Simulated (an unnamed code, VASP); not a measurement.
# One calculation of Si3C2, two programs

```xyz
10
Lattice="2.6703 0.0000 0.0000 -1.3351 2.3125 0.0000 0.0000 0.0000 23.0655" Properties=species:S:1:pos:R:3 pbc="T T T"
Si    0.0000    1.5417   17.2991
Si    0.0000    1.5417   21.9122
Si    0.0000    1.5417    3.4598
Si    1.3351    0.7708   19.6056
Si    1.3351    0.7708    1.1533
Si    1.3351    0.7708    5.7664
C     0.0000    1.5417    8.0729
C     0.0000    1.5417   12.6860
C     1.3351    0.7708   10.3795
C     1.3351    0.7708   14.9926
```

Alike in both runs: task relaxation of cell and atoms; functional PBE; k mesh 6 × 6 × 1; occupations gaussian, width 0.1 eV; no spin polarisation.

|  | VASP | unnamed code |
| --- | --- | --- |
| version | VASP 6.6.1 | unnamed code |
| potentials or method | VASP PAW PBE potentials, release 64 (Si, C), cutoff 600 eV | scalar-relativistic, plane waves, PAW |
| valence electrons in the cell | 40 | 40 |

The unnamed code gave:

```
gap on the k mesh at the Fermi level, each at its own relaxed structure (eV) : none
relaxed volume (Å³/atom)                                                     : 13.66
relaxed cell length with the largest relative difference (Å)                 : 24.979
```

**Question.** Estimate VASP's values.

**Answer.** gap on the k mesh at the Fermi level, each at its own relaxed structure (eV): none; relaxed volume (Å³/atom): 11.20; relaxed cell length with the largest relative difference (Å): 15.788.

A gap of «none» marks a metal or a gap that the smearing closes. One of these differences is far larger than is usual between the two programs; its cause wasn't traced.

The k mesh is coarse, so the values compare programs but aren't converged. Noted on VASP's run: the volume moved by over 15 %.

Run times:

- unnamed code: 234 s of wall time on 1 thread of an Intel Xeon at 2.5 GHz (Skylake/Cascade Lake), started by `dft run input.yaml --threads 1 --pin off --max-ram 2560MiB --backend cpu --events-out ev --progress --plain --runs-dir out`.

Each run was timed once on a host shared with other jobs, which can slow it. The unnamed code's time covers its whole relaxation, of 29 steps. The unnamed code was a development build.
